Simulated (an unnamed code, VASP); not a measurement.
# AlAs: VASP beside the unnamed code

INCAR

```
PREC = Accurate
ENCUT = 400
EDIFF = 1E-6
ISMEAR = 0
SIGMA = 0.05
LREAL = F
LASPH = T
NELM = 120
ALGO = Normal
ISIF = 2
LWAVE = F
LCHARG = F
LDIPOL = T
IDIPOL = 3
DIPOL = 0.5 0.5 0.358
GGA = PE
IVDW = 12
NBANDS = 16
GGA_COMPAT = F
NELMDL = -8
```

KPOINTS

```
Automatic mesh
0
Gamma
  9 9 1
```

Contents of POSCAR:

```
AlAs
1.0
    4.0381638309      0.0000000000      0.0000000000
   -2.0190819154      3.4971524622      0.0000000000
    0.0000000000      0.0000000000     18.4172773539
Al As
2 2
Direct
    0.3333333333      0.6666666667      0.2692384212
    0.0000000000      1.0000000000      0.4716917266
    0.6666666667      0.3333333333      0.2443357894
    0.3333333333      0.6666666667      0.4467890948
```

Input for the unnamed code:

```yaml
crystal:
  lattice:
    - [4.0381638309, 0.0, 0.0]
    - [-2.0190819154, 3.4971524622, 0.0]
    - [0.0, 0.0, 18.4172773539]
  atoms:
    - { symbol: Al, position: [0.3333333333, 0.6666666667, 0.2692384212] }
    - { symbol: As, position: [0.6666666667, 0.3333333333, 0.2443357894] }
    - { symbol: Al, position: [0.0, 1.0, 0.4716917266] }
    - { symbol: As, position: [0.3333333333, 0.6666666667, 0.4467890948] }
basis:
  ecutwfc: 420
kpoints:
  mp_grid: { grid: [9, 9, 1] }
hamiltonian:
  xc: pbe
  pseudopotentials: { kind: paw, paw: { folder: soft_1 } }
  dispersion: d3bj
scf:
  occupations: { method: gaussian, width: 0.05 }
output:
  forces: true
  eigenvalues: true
efield:
  axis: 3
  dipole_correction: true
  ramp_width: 0.04
```

Alike in both runs: task single point; functional PBE; dispersion D3(BJ); k mesh 9 × 9 × 1; occupations gaussian, width 0.05 eV; no spin polarisation.

|  | VASP | unnamed code |
| --- | --- | --- |
| version | VASP 6.6.1 | unnamed code |
| potentials or method | VASP PAW PBE potentials, release 64 (Al, As), cutoff 400 eV | scalar-relativistic, plane waves, PAW |
| valence electrons in the cell | 16 | 36 |

```tsv
	VASP	unnamed code	unnamed code less VASP
gap on the k mesh at the Fermi level (eV)	0.82	0.82	+0.001
least direct gap on the mesh (eV)	0.94	0.95	+0.008
rms of the force components (eV/Å)	0.153	0.149	-0.0042
```

VASP's potentials hold 16 valence electrons a cell and the unnamed code's 36, so a difference there can come from the potentials and not from the codes.

Time and hardware:

- unnamed code: 9 s of wall time on 1 thread of an Arm Neoverse V2, started by `dft run input.yaml --threads 1 --pin off --max-ram 3072MiB --backend cpu --events-out ev --progress --plain --runs-dir out`.

Each time is that of a single run on a host shared with other jobs, which can slow it. A run may also have computed things that aren't shown. The unnamed code was a development build. These times show the scale of the cost.
